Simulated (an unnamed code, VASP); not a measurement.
One calculation of SnP4, two programs

INCAR

```
SYSTEM = SnP4
PREC = Accurate
ENCUT = 520
EDIFF = 1E-6
ISMEAR = 0
SIGMA = 0.1
LREAL = .False.
LASPH = .True.
NELM = 80
ALGO = Normal
ISIF = 2
LWAVE = .False.
LCHARG = .True.
GGA = PE
LELF = .True.
LVHAR = .True.
NBANDS = 25
```

The input KPOINTS:

```
regular mesh
0
Gamma
  4 4 4
  0 0 0
```

The input POSCAR:

```
SnP4
1.0
   -2.9536838600      2.9536838600      2.9536838600
    2.9536838600     -2.9536838600      2.9536838600
    2.9536838600      2.9536838600     -2.9536838600
Sn P
1 4
Direct
    0.0000000000      0.0000000000      0.0000000000
    0.5000000000      0.5000000000      0.5000000000
    0.5000000000      0.0000000000      0.0000000000
    0.0000000000      0.0000000000      0.5000000000
    0.0000000000      0.5000000000      0.0000000000
```

Input for the unnamed code:

```yaml
crystal:
  lattice:
    - [-2.95368386, 2.95368386, 2.95368386]
    - [2.95368386, -2.95368386, 2.95368386]
    - [2.95368386, 2.95368386, -2.95368386]
  atoms:
    - { symbol: Sn, position: [0.0, 0.0, 0.0] }
    - { symbol: P, position: [0.5, 0.5, 0.5] }
    - { symbol: P, position: [0.5, 0.0, 0.0] }
    - { symbol: P, position: [0.0, 0.0, 0.5] }
    - { symbol: P, position: [0.0, 0.5, 0.0] }
basis:
  ecutwfc: 420
kpoints:
  mp_grid: { grid: [4, 4, 4] }
hamiltonian:
  xc: pbe
scf:
  occupations: { method: gaussian, width: 0.1 }
  lower_state_search: "off"
output:
  forces: true
  stress: true
  eigenvalues: true
```

Change from the starting cell: species swapped into the Hg4Pt type (Im-3m, No. 229).

Alike in both runs: task single point; functional PBE; k mesh 4 × 4 × 4; occupations gaussian, width 0.1 eV; no spin polarisation.

```csv
,VASP,unnamed code
version,VASP 6.6.1,unnamed code
potentials or method,"VASP PAW PBE potentials, release 64 (Sn_d, P)","scalar-relativistic, plane waves, PAW"
plane-wave cutoff (eV),520,420
valence electrons in the cell,34,34
```

|  | VASP | unnamed code | unnamed code less VASP |
| --- | --- | --- | --- |
| gap on the k mesh at the Fermi level (eV) | none | none | - |
| pressure (GPa) | 5.6 | 5.7 | +0.10 |

A gap of «none» marks a metal or a gap that the smearing closes.

The k mesh is coarse, so the values compare programs but aren't converged.

How long it took:

|  | unnamed code | VASP |
| --- | --- | --- |
| wall time | 4.1 s | not given |
| run on | 1 thread | 1 core |
| processor | Intel Xeon at 2.5 GHz (Skylake/Cascade Lake) | AMD EPYC 9R45 (Zen 5) |
| launch command | `dft run input.yaml --threads 1 --pin off --max-ram 2560MiB --backend cpu --events-out ev --progress --plain --runs-dir out` | `mpirun -np 1 vasp_std > vasp.out` |

Each run was timed once on a host shared with other jobs, which can slow it. A run may also have computed things that aren't shown. The unnamed code was a development build.
